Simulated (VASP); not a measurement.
# HfZr3Te8 (P-3m1) in VASP: single point with PBE

Aim: the single point of HfZr3Te8 with PBE.

Program: VASP 6.6.1. These are calculated values, not measurements. Logs are shortened: lines on timing, memory, paths and dates and some standing lists are left out, and cuts for length are marked.

### Step 1. The cell of the first run

Symmetry: P-3m1, No. 164, trigonal system. The conventional cell has a = 7.940 Å, b = 7.940 Å, c = 7.095 Å, α = 90.00°, β = 90.00°, γ = 120.00°. Within 3.8 Å of Zr (site symmetry 2/m) lie 6 Te at 2.92 Å. Within 3.8 Å of Hf (site symmetry -3m) lie 6 Te at 2.90 Å. Te (site symmetry m) has 1 Hf at 2.90 Å and 2 Zr at 2.92 Å and 6 Te at 3.95 to 3.99 Å within 4.0 Å. Te (site symmetry 3m) has 3 Zr at 2.92 Å within 3.8 Å.

### Step 2. Single point, PBE

INCAR reads:

```
PREC = Accurate
ENCUT = 520
EDIFF = 1E-6
ISMEAR = 0
SIGMA = 0.1
LREAL = F
LASPH = T
NELM = 60
ALGO = Normal
ISIF = 2
LWAVE = F
LCHARG = T
GGA = PE
LELF = T
LVHAR = T
NBANDS = 59
```

KPOINTS reads:

```
Automatic mesh
0
Gamma
  6 6 6
```

POSCAR reads:

```
HfZr3Te8
1.0
    7.9399510278      0.0000000000      0.0000000000
   -3.9699755139      6.8761992949      0.0000000000
    0.0000000000      0.0000000000      7.0949994714
Zr Hf Te
3 1 8
Direct
    0.0000000000      0.5000000000      0.0000000000
    0.5000000000      0.0000000000      0.0000000000
    0.5000000000      0.5000000000      0.0000000000
    0.0000000000      0.0000000000      0.0000000000
    0.1656576296      0.3313152593      0.2528854102
    0.1656576296      0.8343423704      0.2528854102
    0.6666666667      0.3333333333      0.2540583708
    0.6686847407      0.8343423704      0.2528854102
    0.3313152593      0.1656576296      0.7471145898
    0.3333333333      0.6666666667      0.7459416292
    0.8343423704      0.1656576296      0.7471145898
    0.8343423704      0.6686847407      0.7471145898
```

Potentials or basis: VASP PAW PBE potentials, release 64 (Zr_sv, Hf_pv, Te).

Command:

```sh
$ cat potpaw_PBE.64/Zr_sv/POTCAR potpaw_PBE.64/Hf_pv/POTCAR potpaw_PBE.64/Te/POTCAR > POTCAR
$ mpirun -np 1 vasp_std > vasp.out
```

OUTCAR:

```text
PREC = Accurate
   ENCUT = 520
   EDIFF = 1E-6
   ISMEAR = 0
   LREAL = F
   LASPH = T
   NELM = 60
   ISIF = 2
   GGA = PE

 ion  position               nearest neighbor table
   1  0.000  0.500  0.000-   7 2.92  10 2.92   5 2.92  12 2.92  11 2.92   6 2.92
   2  0.500  0.000  0.000-   7 2.92  10 2.92   9 2.92   8 2.92   6 2.92  11 2.92
   3  0.500  0.500  0.000-   7 2.92  10 2.92   5 2.92  12 2.92   8 2.92   9 2.92
   4  0.000  0.000  0.000-   6 2.90  11 2.90   9 2.90   8 2.90   5 2.90  12 2.90
   5  0.166  0.331  0.253-   4 2.90   1 2.92   3 2.92
   6  0.166  0.834  0.253-   4 2.90   2 2.92   1 2.92
   7  0.667  0.333  0.254-   1 2.92   2 2.92   3 2.92
   8  0.669  0.834  0.253-   4 2.90   2 2.92   3 2.92
   9  0.331  0.166  0.747-   4 2.90   2 2.92   3 2.92
  10  0.333  0.667  0.746-   1 2.92   2 2.92   3 2.92
  11  0.834  0.166  0.747-   4 2.90   2 2.92   1 2.92
  12  0.834  0.669  0.747-   4 2.90   1 2.92   3 2.92

  LATTYP: Found a hexagonal cell.
 ALAT       =     7.9399510278
 C/A-ratio  =     0.8935822710

  Lattice vectors:

 A1 = (   7.9399510278,   0.0000000000,   0.0000000000)
 A2 = (  -3.9699755139,   6.8761992949,   0.0000000000)
 A3 = (   0.0000000000,   0.0000000000,   7.0949994714)

Analysis of symmetry for initial positions (statically):
=====================================================================
 Subroutine PRICEL returns:
 Original cell was already a primitive cell.

 Routine SETGRP: Setting up the symmetry group for a
 hexagonal supercell.

 Subroutine GETGRP returns: Found 12 space group operations
 (whereof 12 operations were pure point group operations)
 out of a pool of 24 trial point group operations.

The static configuration has the point symmetry D_3d.

Analysis of symmetry for dynamics (positions and initial velocities):
=====================================================================
 Subroutine PRICEL returns:
 Original cell was already a primitive cell.

 Routine SETGRP: Setting up the symmetry group for a
 hexagonal supercell.

 Subroutine GETGRP returns: Found 12 space group operations
 (whereof 12 operations were pure point group operations)
 out of a pool of 24 trial point group operations.

The dynamic configuration has the point symmetry D_3d.

 Subroutine INISYM returns: Found 12 space group operations
 (whereof 12 operations are pure point group operations),
 and found     1 'primitive' translations

----------------------------------------------------------------------------------------

                                     Primitive cell
[... 126 lines left out ...]
   ISMEAR =     0;   SIGMA  =   0.10  broadening in eV -4-tet -1-fermi 0-gaus
   EFERMI_NEDOS =   21; number of points for ismear=-14 and -15
   IALGO  =     38    algorithm
   IMIX   =      4    mixing-type and parameters
     AMIX     =   0.40;   BMIX     =  1.00
     AMIX_MAG =   1.60;   BMIX_MAG =  1.00
  volume/ion in A,a.u.               =      32.28       217.84
  Fermi-wavevector in a.u.,A,eV,Ry     =   1.021123  1.929642 14.186678  1.042691
  Thomas-Fermi vector in A             =   2.154730
   LORBIT       =      0    0 simple, 1 ext, 2 COOP (PROOUT), +10 PAW based schemes
   GGA     = PE    functional components
   LHFCALC =     F    Hartree Fock is set to
   AEXX    =    0.0000 exact exchange contribution
   IVDW    =     0    specifies the selected vdW correction
   LEPSILON=     F    determine dielectric tensor
   LRPA    =     F    only Hartree local field effects (RPA)
 non-spin polarized calculation
 Gauss-broadening in eV      SIGMA  =   0.10
  energy-cutoff  :      520.00
  volume of cell :      387.36
 maximum number of plane-waves:     10497
 NGX is ok and might be reduce to    60
   NGX = 29   NGY = 29   NGZ = 27

 number of electron      94.0000004 magnetization

 Free energy of the ion-electron system (eV)
  ---------------------------------------------------
  ext. energy  EPLUGINS =         0.00000000
  ---------------------------------------------------
  free energy    TOTEN  =       -71.13783430 eV

  energy without entropy =      -71.11905904  energy(sigma->0) =      -71.12844667

 E-fermi :   5.4935     XC(G=0):  -9.1966

 val. band max:        5.4791710408   @ k =   0.1667   0.0000   0.1667
 cond. band min:       5.4938183404   @ k =   0.0000   0.0000   0.1667
 fundamental gap:      0.0146472995
 Fermi energy:         5.4934945528

 k-point     1 :       0.0000    0.0000    0.0000
  band No.  band energies     occupation
      1     -44.1645      2.00000
      2     -44.1598      2.00000
      3     -44.1598      2.00000
      4     -26.0478      2.00000
      5     -26.0478      2.00000
      6     -25.9986      2.00000
[... 1477 lines left out ...]
     58       7.8415      0.00000
     59       7.9619      0.00000

 [... further k-points ...]

------------------------ aborting loop because EDIFF is reached ----------------------------------------

  FORCE on cell =-STRESS in cart. coord.  units (eV):
  Direction    XX          YY          ZZ          XY          YZ          ZX
  --------------------------------------------------------------------------------------
  -------------------------------------------------------------------------------------
  Total       -0.0660396     -0.0660396     -0.0391128      0.0000000      0.0000000      0.0000000
  in kB       -0.2731471     -0.2731471     -0.1617746      0.0000000      0.0000000      0.0000000
  external PRESSURE =      -0.2360229 kB  Pullay stress =       0.0000000 kB

 VOLUME and BASIS-vectors are now :
 -----------------------------------------------------------------------------
  energy-cutoff  :      520.00
  volume of cell :      387.36
      direct lattice vectors                 reciprocal lattice vectors
     7.939951028  0.000000000  0.000000000     0.125945361  0.072714588  0.000000000
    -3.969975514  6.876199295  0.000000000     0.000000000  0.145429176  0.000000000
     0.000000000  0.000000000  7.094999471     0.000000000  0.000000000  0.140944337

 POSITION                                       TOTAL-FORCE (eV/Angst)
 -----------------------------------------------------------------------------------
     -1.98499      3.43810      0.00000         0.000000      0.000000      0.000000
      3.96998      0.00000      0.00000         0.000000      0.000000      0.000000
      1.98499      3.43810      0.00000         0.000000      0.000000      0.000000
      0.00000      0.00000      0.00000         0.000000      0.000000      0.000000
     -0.00000      2.27819      1.79422         0.000000     -0.018561     -0.003277
     -1.99701      5.73710      1.79422        -0.016074      0.009280     -0.003277
      3.96998      2.29207      1.80254         0.000000      0.000000      0.008984
      1.99701      5.73710      1.79422         0.016074      0.009280     -0.003277
      1.97297      1.13909      5.30078        -0.016074     -0.009280      0.003277
     -0.00000      4.58413      5.29246         0.000000     -0.000000     -0.008984
      5.96698      1.13909      5.30078         0.016074     -0.009280      0.003277
      3.96998      4.59801      5.30078         0.000000      0.018561      0.003277
 -----------------------------------------------------------------------------------
    total drift:                                0.000000      0.000000     -0.000000

  FREE ENERGIE OF THE ION-ELECTRON SYSTEM (eV)
  ---------------------------------------------------
  free  energy   TOTEN  =       -71.1378342985 eV

  energy  without entropy=      -71.1190590385  energy(sigma->0) =      -71.12844667
```

stdout:

```text
POSCAR found type information on POSCAR ZrHfTe
 POSCAR found :  3 types and      12 ions
 scaLAPACK will be used
 LDA part: xc-table for (Slater+PW92), standard interpolation
 POSCAR, INCAR and KPOINTS ok, starting setup
 FFT: planning ... GRIDC
 FFT: planning ... GRID_SOFT
 FFT: planning ... GRID
 WAVECAR not read
 entering main loop
```

Wall time 16 min (1 thread of Intel Xeon Platinum 8488C (Sapphire Rapids), shared host); peak memory 0.87 GiB.

Results:

```yaml
Free_energy: -71.1378 eV
Pressure: 0.0 GPa
Largest_force: 0.019 eV/Å
Band_gap_on_the_k_mesh: zero (bands 47 and 48 overlap by 0.26 eV)
```

Forces in eV/Å, atoms in the order of the input:
```
Zr   0.000  0.000  0.000
Zr   0.000  0.000  0.000
Zr   0.000  0.000  0.000
Hf   0.000  0.000  0.000
Te   0.000 -0.019 -0.003
Te  -0.016  0.009 -0.003
Te   0.000  0.000  0.009
Te   0.016  0.009 -0.003
Te  -0.016 -0.009  0.003
Te   0.000  0.000 -0.009
Te   0.016 -0.009  0.003
Te   0.000  0.019  0.003
```

Levels at points of the mesh, in eV from the Fermi level:
```csv
k point,band 43,band 44,band 45,band 46,band 47,band 48,band 49,band 50,band 51,band 52
"(0.00, 0.00, 0.00)",-1.05,-1.02,-0.20,0.03,0.09,0.09,0.48,0.48,0.66,0.78
"(0.50, 0.00, 0.00)",-1.57,-0.80,-0.77,-0.76,-0.74,0.31,0.38,1.18,1.30,1.62
"(0.00, 0.00, 0.50)",-0.78,-0.78,-0.75,-0.19,-0.17,-0.17,0.33,0.33,0.77,0.77
"(0.50, 0.00, 0.50)",-1.72,-1.34,-1.28,-0.76,-0.71,0.36,0.43,1.15,1.24,1.27
```

Caveat: spin-orbit coupling is left out, which moves the levels of the heavy elements; this functional lacks dispersion, which binds layers or chains, so the pressure and a relaxed spacing across them are unreliable.
